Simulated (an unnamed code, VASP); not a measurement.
One calculation of VMoS4, two programs

```
V Mo S
1.0
     2.79788   -3.35063    0.00000
     2.79788    3.35063    0.00000
     0.00000    0.00000    5.60528
V Mo S
1 1 4
Direct
  0.00000 0.00000 0.00000
  0.50000 0.50000 0.50000
  0.60477 0.39523 0.00000
  0.10487 0.89513 0.50000
  0.89513 0.10487 0.50000
  0.39523 0.60477 0.00000
```

Change from the starting cell: species swapped into the DyYC4 type (Cmmm, No. 65).

Alike in both runs: task single point; functional PBE; k mesh 4 × 4 × 4; occupations gaussian, width 0.1 eV; collinear spin.

|  | VASP | unnamed code |
| --- | --- | --- |
| version | VASP 6.6.1 | unnamed code |
| potentials or method | VASP PAW PBE potentials, release 64 (V_sv, Mo_sv, S) | scalar-relativistic, plane waves, PAW |
| plane-wave cutoff (eV) | 520 | 420 |
| valence electrons in the cell | 51 | 51 |

|  | VASP | unnamed code | unnamed code less VASP |
| --- | --- | --- | --- |
| gap on the k mesh at the Fermi level (eV) | none | none | - |
| rms of the force components (eV/Å) | 27.222 | 27.674 | +0.4521 |
| net moment per atom (μB) | 0.42 | 0.91 | +0.493 |
| size of the moment on the site where the two differ most (μB) | 0.10 | 2.72 | +2.618 |

The net moments are unlike, so the other rows may belong to different states. Site moments also hang on the region over which each program counts them. Atom by atom the forces differ by 0.452 eV/Å (rms over components). A gap of «none» marks a metal or a gap that the smearing closes.

The k mesh is coarse, so the values compare programs but aren't converged.

Run times:

- unnamed code: 64 s of wall time on 1 thread of an Intel Xeon at 2.5 GHz (Skylake/Cascade Lake), started by `dft run input.yaml --threads 1 --pin off --max-ram 2560MiB --backend cpu --events-out ev --progress --plain --runs-dir out`.

Each run was timed once on a host shared with other jobs, which can slow it. A time includes anything else that the run computed. The unnamed code was a development build.
